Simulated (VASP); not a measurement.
Input of a VASP 6.6.1 run:

The input INCAR:

```
ALGO     = Normal         # electronic algorithm
EDIFF    = 1E-6           # SCF threshold, eV
ENCUT    = 500            # plane-wave cutoff, eV
GGA      = PS             # functional
GGA_COMPAT= False        
ISIF     = 2              # what is computed and relaxed
ISMEAR   = -1             # smearing method
LASPH    = True           # aspherical terms in the spheres
LCHARG   = False          # write CHGCAR
LREAL    = False          # projectors in reciprocal space
LWAVE    = False          # write WAVECAR
NBANDS   = 31             # bands
NELM     = 120            # most SCF steps
PREC     = Accurate       # precision mode
SIGMA    = 0.05           # smearing width, eV
```

The input KPOINTS:

```
k-points
0
Gamma
  4 4 4
```

POSCAR

```
SbAuCl4
1.0
   -4.1119240176      2.9026432036      5.3611024066
    2.7943206449     -3.7398092423      5.1128156549
    3.2906513618      2.9279203214     -5.8079719450
Sb Au Cl
1 1 4
Direct
    0.0471488325      0.0148674390      0.1829763881
    0.7581914099      0.2857531449      0.2842258728
    0.1788472806      0.6368883043      0.9285029012
    0.3154555740     -0.0669307517     -0.3463238540
    0.8932863200      1.0203891886      0.7788403560
    0.5396260986      0.4359748527      0.7193033096
```

Potentials or basis: VASP PAW PBE potentials, release 64 (Sb, Au, Cl).

Launch:

```bash
$ cat potpaw_PBE.64/Sb/POTCAR potpaw_PBE.64/Au/POTCAR potpaw_PBE.64/Cl/POTCAR > POTCAR
$ mpirun -np 1 vasp_std > vasp.out
```

(1) Estimate the pressure.

(2) What does it give for the band gap on the k mesh?

(3) Predict the largest force.

Results:

(1) -0.1 GPa.

(2) 1.90 eV (least direct gap 1.96 eV).

(3) 0.034 eV/Å.

Caveat: the PAW data sets were made with another functional, which shifts forces and pressure a little; spin-orbit coupling is left out, which moves the levels of the heavy elements.

The PBEsol single point behind this (6 atoms in its input) needed 9.8 min (wall time) on one MPI rank of Intel Xeon 8259CL. The host was shared with other jobs.
